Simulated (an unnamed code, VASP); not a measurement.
# Si3Sn: VASP beside the unnamed code

INCAR

```
SYSTEM = Si3Sn
PREC = Accurate
ENCUT = 520
EDIFF = 1E-7
ISMEAR = 0
SIGMA = 0.01
LREAL = .False.
LASPH = .True.
NELM = 80
ALGO = Normal
ISIF = 2
LWAVE = .False.
LCHARG = .False.
GGA = PE
NBANDS = 21
```

The input KPOINTS:

```
regular mesh
0
Gamma
  6 6 6
  0 0 0
```

Contents of POSCAR:

```
Si3Sn
1.0
    2.0152858048      1.1635258019      6.6144843000
   -2.0152858048      1.1635258019      6.6144843000
    0.0000000000     -2.3270516038      6.6144843000
Si Sn
3 1
Direct
    1.0062959830      0.0062959830      0.0062959830
    0.4929565799      0.4929565799      0.4929565799
    0.3753514301      0.3753514301      0.3753514301
    0.8753960070      0.8753960070      0.8753960070
```

Input for the unnamed code:

```yaml
crystal:
  lattice:
    - [2.0152858048, 1.1635258019, 6.6144843]
    - [-2.0152858048, 1.1635258019, 6.6144843]
    - [0.0, -2.3270516038, 6.6144843]
  atoms:
    - { symbol: Si, position: [1.006295983, 0.006295983, 0.006295983] }
    - { symbol: Si, position: [0.4929565799, 0.4929565799, 0.4929565799] }
    - { symbol: Si, position: [0.3753514301, 0.3753514301, 0.3753514301] }
    - { symbol: Sn, position: [0.875396007, 0.875396007, 0.875396007] }
kpoints:
  mp_grid: { grid: [6, 6, 6] }
hamiltonian:
  xc: pbe
scf:
  occupations: { method: fixed }
  n_extra_bands: 5
output:
  forces: true
  stress: true
  eigenvalues: true
```

Alike in both runs: task single point; functional PBE; k mesh 6 × 6 × 6; no spin polarisation.

```csv
,VASP,unnamed code
version,VASP 6.6.1,unnamed code
potentials or method,"VASP PAW PBE potentials, release 64 (Si, Sn_d)","plane waves, PAW"
plane-wave cutoff (eV),520,420
occupations,"gaussian, width 0.01 eV",fixed
valence electrons in the cell,26,26
```

```tsv
	VASP	unnamed code	unnamed code less VASP
gap on the k mesh at the Fermi level (eV)	0.17	0.17	+0.001
pressure (GPa)	2.2	2.3	+0.09
traceless stress, the component that is largest in VASP (GPa)	-0.06	-0.07	-0.005
rms of the force components (eV/Å)	0.027	0.029	+0.0024
```

Atom by atom the forces differ by 0.003 eV/Å (rms over components).

Time and hardware:

- unnamed code: 1.5 s of wall time on 2 threads of an Intel Xeon 6975P-C (Granite Rapids), started by `dft run input.yaml --threads 2 --pin off --max-ram 2764MiB --backend cpu --events-out ev --progress --plain --runs-dir out`.

Each time is that of a single run on a shared host, so it is rough. A time includes anything else that the run computed. The unnamed code was a development build.
